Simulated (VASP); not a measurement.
A run of VASP 6.6.1 is set up as follows.

INCAR

```
SYSTEM = ZnSe2
PREC = Accurate
ENCUT = 520
EDIFF = 1E-6
ISMEAR = 0
SIGMA = 0.01
LREAL = .FALSE.
LASPH = .TRUE.
NELM = 100
ALGO = Normal
ISIF = 2
LWAVE = .FALSE.
LCHARG = .FALSE.
GGA = PE
NBANDS = 33
```

Contents of KPOINTS:

```
regular mesh
0
G
  8 6 10
  0 0 0
```

File POSCAR:

```
ZnSe2
1.0
    5.1714461544      0.0000000000      0.0000000000
    0.0000000000      6.4019957352      0.0000000000
    0.0000000000      0.0000000000      4.0118510419
Zn Se
2 4
Direct
    0.0000000000      0.0000000000      0.0000000000
    0.5000000000      0.5000000000      0.5000000000
    0.1882757993      0.3904000162      0.0000000000
    0.3117242007      0.8904000162      0.5000000000
    0.8117242007      0.6095999838      0.0000000000
    0.6882757993      0.1095999838      0.5000000000
```

Potentials or basis: VASP PAW PBE potentials, release 64 (Zn, Se).

Run with:

```bash
$ cat potpaw_PBE.64/Zn/POTCAR potpaw_PBE.64/Se/POTCAR > POTCAR
$ mpirun -np 1 vasp_std > vasp.out
```

(1) Estimate the band gap on the k mesh.

(2) Estimate the pressure.

(3) Estimate the largest force.

Results:

(1) 0.14 eV (least direct gap 0.37 eV).

(2) 0.2 GPa.

(3) 0.018 eV/Å.

Time and hardware: the PBE single point behind this (6 atoms in its input) needed 3.3 min (wall time) on one MPI rank of Intel Xeon 6975P-C (Granite Rapids). The host was shared with other jobs, which can slow a run.
